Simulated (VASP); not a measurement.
# ZrTi5N6 (P4/mmm) in VASP: single point with PBE

Aim: the single point of ZrTi5N6 with PBE.

All numbers are computed with VASP 6.6.1; they aren't measurements. Logs are shortened: lines on timing, memory, paths and dates and some standing lists are left out, and cuts for length are marked.

### Step 1. The cell of the first run

The structure is tetragonal, space group P4/mmm (No. 123). The conventional cell has a = 3.282 Å, b = 3.282 Å, c = 13.923 Å, α = 90.00°, β = 90.00°, γ = 90.00°. Zr (site symmetry 4/mmm) has 6 N at 2.32 Å within 3.1 Å. Within 3.1 Å of Ti (site symmetry 4mm) lie 6 N at 2.32 Å. Within 3.1 Å of Ti (site symmetry 4mm) lie 6 N at 2.32 Å. Ti (site symmetry 4/mmm) has 6 N at 2.32 Å within 3.1 Å. N (site symmetry 4mm) has 6 Ti at 2.32 Å within 3.1 Å. Within 3.1 Å of N (site symmetry 4mm) lie 5 Ti at 2.32 Å and 1 Zr at 2.32 Å. N (site symmetry 4/mmm) has 4 Zr at 2.32 Å and 2 Ti at 2.32 Å within 3.1 Å. Within 3.1 Å of N (site symmetry 4/mmm) lie 6 Ti at 2.32 Å.

### Step 2. Single point, PBE, collinear spin

Input file INCAR:

```
SYSTEM = ZrTi5N6
ALGO = Normal
EDIFF = 1E-6
ENCUT = 520
GGA = PE
ISIF = 2
ISMEAR = 0
ISPIN = 2
LASPH = .True.
LCHARG = .True.
LELF = .True.
LMAXMIX = 4
LORBIT = 11
LREAL = .False.
LVHAR = .True.
LWAVE = .False.
MAGMOM = 0 1 1 1 1 1 0 0 0 0 0 0
NBANDS = 67
NELM = 150
PREC = Accurate
SIGMA = 0.1
```

Input file KPOINTS:

```
k-points
0
Gamma
  6 6 2
  0 0 0
```

Input file POSCAR:

```
ZrTi5N6
1.0
    3.2817069200      0.0000000000      0.0000000000
    0.0000000000      3.2817069200      0.0000000000
    0.0000000000      0.0000000000     13.9231033100
Zr Ti N
1 5 6
Direct
    0.5000000000      0.5000000000      0.5000000000
    0.0000000000      0.0000000000      0.6666666700
    0.0000000000      0.0000000000      0.3333333300
    0.5000000000      0.5000000000      0.1666666700
    0.0000000000      0.0000000000      0.0000000000
    0.5000000000      0.5000000000      0.8333333300
    0.0000000000      0.0000000000      0.8333333300
    0.5000000000      0.5000000000      0.6666666700
    0.0000000000      0.0000000000      0.5000000000
    0.5000000000      0.5000000000      0.3333333300
    0.0000000000      0.0000000000      0.1666666700
    0.5000000000      0.5000000000      0.0000000000
```

Potentials or basis: VASP PAW PBE potentials, release 64 (Zr_sv, Ti_sv, N).

Started as:

```bash
cat potpaw_PBE.64/Zr_sv/POTCAR potpaw_PBE.64/Ti_sv/POTCAR potpaw_PBE.64/N/POTCAR > POTCAR
mpirun -np 1 vasp_std > vasp.out
```

OUTCAR:

```text
SYSTEM = ZrTi5N6
   EDIFF = 1E-6
   ENCUT = 520
   GGA = PE
   ISIF = 2
   ISMEAR = 0
   ISPIN = 2
   LASPH = .True.
   LORBIT = 11
   LREAL = .False.
   NELM = 150
   PREC = Accurate

 ion  position               nearest neighbor table
   1  0.500  0.500  0.500-   9 2.32   9 2.32   9 2.32   9 2.32  10 2.32   8 2.32   3 3.28   3 3.28
                             2 3.28   3 3.28   2 3.28   2 3.28   3 3.28   2 3.28
   2  0.000  0.000  0.667-   7 2.32   8 2.32   8 2.32   8 2.32   8 2.32   9 2.32   1 3.28   1 3.28
                             1 3.28   1 3.28
   3  0.000  0.000  0.333-  11 2.32  10 2.32  10 2.32  10 2.32  10 2.32   9 2.32   1 3.28   1 3.28
                             1 3.28   1 3.28
   4  0.500  0.500  0.167-  10 2.32  11 2.32  11 2.32  11 2.32  11 2.32  12 2.32
   5  0.000  0.000  0.000-  12 2.32  12 2.32  12 2.32  12 2.32   7 2.32  11 2.32
   6  0.500  0.500  0.833-   8 2.32   7 2.32   7 2.32   7 2.32   7 2.32  12 2.32
   7  0.000  0.000  0.833-   2 2.32   6 2.32   6 2.32   6 2.32   6 2.32   5 2.32
   8  0.500  0.500  0.667-   6 2.32   2 2.32   2 2.32   2 2.32   2 2.32   1 2.32
   9  0.000  0.000  0.500-   1 2.32   1 2.32   1 2.32   1 2.32   3 2.32   2 2.32
  10  0.500  0.500  0.333-   4 2.32   3 2.32   3 2.32   3 2.32   3 2.32   1 2.32
  11  0.000  0.000  0.167-   3 2.32   4 2.32   4 2.32   4 2.32   4 2.32   5 2.32
  12  0.500  0.500  0.000-   5 2.32   5 2.32   5 2.32   5 2.32   6 2.32   4 2.32

  LATTYP: Found a simple tetragonal cell.
 ALAT       =     3.2817069200
 C/A-ratio  =     4.2426406896

  Lattice vectors:

 A1 = (   3.2817069200,   0.0000000000,   0.0000000000)
 A2 = (   0.0000000000,   3.2817069200,   0.0000000000)
 A3 = (   0.0000000000,   0.0000000000,  13.9231033100)

Analysis of symmetry for initial positions (statically):
=====================================================================
 Subroutine PRICEL returns:
 Original cell was already a primitive cell.

 Routine SETGRP: Setting up the symmetry group for a
 simple tetragonal supercell.

 Subroutine GETGRP returns: Found 16 space group operations
 (whereof 16 operations were pure point group operations)
 out of a pool of 16 trial point group operations.

The static configuration has the point symmetry D_4h.

Analysis of symmetry for dynamics (positions and initial velocities):
=====================================================================
 Subroutine PRICEL returns:
 Original cell was already a primitive cell.

 Routine SETGRP: Setting up the symmetry group for a
 simple tetragonal supercell.

 Subroutine GETGRP returns: Found 16 space group operations
 (whereof 16 operations were pure point group operations)
 out of a pool of 16 trial point group operations.

The dynamic configuration has the point symmetry D_4h.

Analysis of structural, dynamic, and magnetic symmetry:
=====================================================================
 Subroutine PRICEL returns:
 Original cell was already a primitive cell.

 Routine SETGRP: Setting up the symmetry group for a
 simple tetragonal supercell.

 Subroutine GETGRP returns: Found 16 space group operations
 (whereof 16 operations were pure point group operations)
 out of a pool of 16 trial point group operations.

The overall configuration has the point symmetry D_4h.

 Subroutine INISYM returns: Found 16 space group operations
 (whereof 16 operations are pure point group operations),
 and found     1 'primitive' translations

----------------------------------------------------------------------------------------

                                     Primitive cell

  volume of cell :     149.9463

  direct lattice vectors                    reciprocal lattice vectors
     3.281706920  0.000000000  0.000000000     0.304719472  0.000000000  0.000000000
     0.000000000  3.281706920  0.000000000     0.000000000  0.304719472  0.000000000
     0.000000000  0.000000000 13.923103310     0.000000000  0.000000000  0.071823068

  length of vectors
     3.281706920  3.281706920 13.923103310     0.304719472  0.304719472  0.071823068

  position of ions in fractional coordinates (direct lattice)
     0.500000000  0.500000000  0.500000000
     0.000000000  0.000000000  0.666666670
     0.000000000  0.000000000  0.333333330
[... 91 lines left out ...]
   EDIFF  = 0.1E-05   stopping-criterion for ELM
   LREAL  =      F    real-space projection
   EDIFFG = 0.1E-04   stopping-criterion for IOM
   NSW    =      0    number of steps for IOM
   IBRION =     -1    ionic relax: 0-MD 1-quasi-New 2-CG
   NFREE  =      0    steps in history (QN), initial steepest desc. (CG)
   ISIF   =      2    stress and relaxation
   ISYM   =      2    0-nonsym 1-usesym 2-fastsym
   POTIM  = 0.5000    time-step for ionic-motion
   TEBEG  =    0.0;   TEEND  =   0.0 temperature during run
   PSTRESS=    0.0 pullay stress
   NELECT =     102.0000    total number of electrons
   NUPDOWN=      -1.0000    fix difference up-down
   EMIN   =  10.00;   EMAX   =-10.00  energy-range for DOS
   EFERMI =   0.00;   METHOD = LEGACY
   ISMEAR =     0;   SIGMA  =   0.10  broadening in eV -4-tet -1-fermi 0-gaus
   EFERMI_NEDOS =   21; number of points for ismear=-14 and -15
   IALGO  =     38    algorithm
   IMIX   =      4    mixing-type and parameters
     AMIX     =   0.40;   BMIX     =  1.00
     AMIX_MAG =   1.60;   BMIX_MAG =  1.00
  volume/ion in A,a.u.               =      12.50        84.32
  Fermi-wavevector in a.u.,A,eV,Ry     =   1.439781  2.720791 28.204448  2.072968
  Thomas-Fermi vector in A             =   2.558598
   LORBIT       =     11    0 simple, 1 ext, 2 COOP (PROOUT), +10 PAW based schemes
   GGA     = PE    functional components
   LHFCALC =     F    Hartree Fock is set to
   AEXX    =    0.0000 exact exchange contribution
   IVDW    =     0    specifies the selected vdW correction
   LEPSILON=     F    determine dielectric tensor
   LRPA    =     F    only Hartree local field effects (RPA)
 spin polarized calculation
 Gauss-broadening in eV      SIGMA  =   0.10
  energy-cutoff  :      520.00
  volume of cell :      149.95
 maximum number of plane-waves:      4112
   NGX = 13   NGY = 13   NGZ = 51

 number of electron     102.0000065 magnetization       0.0015856

 number of electron     102.0000065 magnetization      -0.0003295

 Free energy of the ion-electron system (eV)
  ---------------------------------------------------
  ext. energy  EPLUGINS =         0.00000000
  ---------------------------------------------------
  free energy    TOTEN  =      -113.98433754 eV

  energy without entropy =     -113.93960262  energy(sigma->0) =     -113.96197008

 E-fermi :   8.6095     XC(G=0): -11.7129

 val. band max:        8.6030356834   @ k =   0.1667   0.0000   0.5000
 cond. band min:       8.6148260580   @ k =   0.5000   0.1667   0.5000
 fundamental gap:      0.0117903747
 Fermi energy:         8.6095367453

 spin component 1

 k-point     1 :       0.0000    0.0000    0.0000
  band No.  band energies     occupation
      1     -49.5893      1.00000
      2     -49.5802      1.00000
      3     -49.5631      1.00000
      4     -49.5379      1.00000
      5     -49.5377      1.00000
      6     -41.0238      1.00000
[... 1309 lines left out ...]
     62      10.1451      0.00000
     63      10.1541      0.00000
 Fermi energy:         8.6095367453

 spin component 2

 k-point     1 :       0.0000    0.0000    0.0000
  band No.  band energies     occupation
      1     -49.5891      1.00000
      2     -49.5800      1.00000
      3     -49.5630      1.00000
      4     -49.5381      1.00000
      5     -49.5379      1.00000
      6     -41.0239      1.00000
[... 1309 lines left out ...]
     62      10.1448      0.00000
     63      10.1543      0.00000
 [bands above 63 left out]

------------------------ aborting loop because EDIFF is reached ----------------------------------------

  FORCE on cell =-STRESS in cart. coord.  units (eV):
  Direction    XX          YY          ZZ          XY          YZ          ZX
  --------------------------------------------------------------------------------------
  -------------------------------------------------------------------------------------
  Total      -33.3627207    -33.3627207    -33.6625083      0.0000000      0.0000000      0.0000000
  in kB     -356.4810190   -356.4810190   -359.6842528      0.0000000      0.0000000      0.0000000
  external PRESSURE =    -357.5487636 kB  Pullay stress =       0.0000000 kB

 VOLUME and BASIS-vectors are now :
 -----------------------------------------------------------------------------
  energy-cutoff  :      520.00
  volume of cell :      149.95
      direct lattice vectors                 reciprocal lattice vectors
     3.281706920  0.000000000  0.000000000     0.304719472  0.000000000  0.000000000
     0.000000000  3.281706920  0.000000000     0.000000000  0.304719472  0.000000000
     0.000000000  0.000000000 13.923103310     0.000000000  0.000000000  0.071823068

 POSITION                                       TOTAL-FORCE (eV/Angst)
 -----------------------------------------------------------------------------------
      1.64085      1.64085      6.96155         0.000000     -0.000000      0.000000
      0.00000      0.00000      9.28207         0.000000     -0.000000      0.695104
      0.00000      0.00000      4.64103         0.000000     -0.000000     -0.695104
      1.64085      1.64085      2.32052        -0.000000      0.000000      0.047375
      0.00000      0.00000      0.00000         0.000000     -0.000000      0.000000
      1.64085      1.64085     11.60259         0.000000     -0.000000     -0.047375
      0.00000      0.00000     11.60259         0.000000     -0.000000      0.034950
      1.64085      1.64085      9.28207         0.000000      0.000000      0.388448
      0.00000      0.00000      6.96155         0.000000     -0.000000      0.000000
      1.64085      1.64085      4.64103        -0.000000      0.000000     -0.388448
      0.00000      0.00000      2.32052         0.000000     -0.000000     -0.034950
      1.64085      1.64085      0.00000         0.000000     -0.000000      0.000000
 -----------------------------------------------------------------------------------
    total drift:                                0.000000     -0.000000      0.000000

  FREE ENERGIE OF THE ION-ELECTRON SYSTEM (eV)
  ---------------------------------------------------
  free  energy   TOTEN  =      -113.9843375366 eV

  energy  without entropy=     -113.9396026228  energy(sigma->0) =     -113.96197008

 total charge

# of ion       s       p       d       tot
------------------------------------------
    1        2.155   6.021   1.538   9.714
    2        2.137   6.113   1.780  10.030
    3        2.137   6.113   1.780  10.030
    4        2.137   6.112   1.747   9.996
    5        2.137   6.112   1.747   9.996
    6        2.137   6.112   1.747   9.996
    7        1.238   2.347   0.000   3.585
    8        1.237   2.368   0.000   3.605
    9        1.238   2.424   0.000   3.662
   10        1.237   2.368   0.000   3.605
   11        1.238   2.347   0.000   3.585
   12        1.238   2.348   0.000   3.586
--------------------------------------------------
tot         20.267  50.786  10.340  81.392

 magnetization (x)

# of ion       s       p       d       tot
------------------------------------------
    1       -0.000  -0.000  -0.000  -0.000
    2       -0.000  -0.000  -0.000  -0.000
    3       -0.000  -0.000  -0.000  -0.000
    4        0.000   0.000   0.000   0.000
    5        0.000   0.000   0.000   0.000
    6        0.000   0.000   0.000   0.000
    7       -0.000  -0.000   0.000  -0.000
    8        0.000   0.000   0.000   0.000
    9        0.000   0.000   0.000   0.000
   10        0.000   0.000   0.000   0.000
   11       -0.000  -0.000   0.000  -0.000
   12       -0.000  -0.000   0.000  -0.000
--------------------------------------------------
tot         -0.000  -0.000  -0.000  -0.000
```

Wall time 16 min (1 thread of Oxide Virtual Turin-like, shared host); peak memory 0.43 GiB.

Results:

- Free energy: -113.9843 eV
- Pressure: -35.8 GPa
- Largest force: 0.695 eV/Å
- Band gap on the k mesh: zero (filled and empty bands overlap)
- Net moment: 0.00 μB per cell
- Valence electrons inside the program's atomic spheres: Zr 9.71; Ti 10.03, 10.00 (each value once); N 3.58, 3.60, 3.66, 3.59 (each value once)

Forces in eV/Å, atoms in the order of the input:
```
Zr   0.000  0.000  0.000
Ti   0.000  0.000  0.695
Ti   0.000  0.000 -0.695
Ti   0.000  0.000  0.047
Ti   0.000  0.000  0.000
Ti   0.000  0.000 -0.047
N    0.000  0.000  0.035
N    0.000  0.000  0.388
N    0.000  0.000  0.000
N    0.000  0.000 -0.388
N    0.000  0.000 -0.035
N    0.000  0.000  0.000
```

Caveat: the cell stands under tension.
